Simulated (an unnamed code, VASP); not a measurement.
**Two plane-wave programs on Si3Sn**

```
Sn Si
1.0
     0.00000   -2.87938   -2.87938
     2.90369    5.74916   -2.86978
     5.77067   -2.86073    2.86073
Sn Si
2 6
Cartesian
  2.9827 -0.0713 -2.8081
  7.1366 -1.3570 -1.5223
  2.9148 -2.8953 0.0159
  5.6085 0.0042 -0.0042
  0.0480 0.0916 -0.0916
  1.3969 -1.5290 -1.3503
  4.5108 1.4469 -1.4469
  4.3008 -1.4029 1.4029
```

Alike in both runs: functional PBE; k mesh 10 × 10 × 6; occupations gaussian, width 0.01 eV; no spin polarisation.

The unnamed code relaxed the structure, and its values are those at the end. VASP's run is a single point on that final structure, the one shown.

|  | VASP | unnamed code |
| --- | --- | --- |
| version | VASP 6.6.1 | unnamed code |
| potentials or method | VASP PAW PBE potentials, release 64 (Sn_d, Si) | scalar-relativistic, plane waves, PAW |
| plane-wave cutoff (eV) | 520 | 420 |
| valence electrons in the cell | 52 | 52 |

VASP gave:

- gap on the k mesh at the Fermi level (eV): 0.12
- least direct gap on the mesh (eV): 0.12
- pressure (GPa): -0.1
- rms of the force components (eV/Å): 0.003

Q: Estimate the unnamed code's values.

A: gap on the k mesh at the Fermi level (eV): 0.12; least direct gap on the mesh (eV): 0.12; pressure (GPa): 0.0; rms of the force components (eV/Å): 0.000.

Cost of the runs:

|  | unnamed code | VASP |
| --- | --- | --- |
| wall time | 74 s | not given |
| run on | 4 threads | 1 core |
| processor | Intel Xeon Platinum 8259CL (Skylake/Cascade Lake) | Intel Xeon 6975P-C (Granite Rapids) |
| launch command | `dft run input.yaml --threads 4 --pin off --max-ram 12288MiB --backend cpu --events-out ev --progress --plain --runs-dir out` | `mpirun -np 1 vasp_std > vasp.out` |

Each time is that of a single run on a shared host, so it is rough. The unnamed code's time covers its whole relaxation, of 5 steps. The unnamed code was a development build.
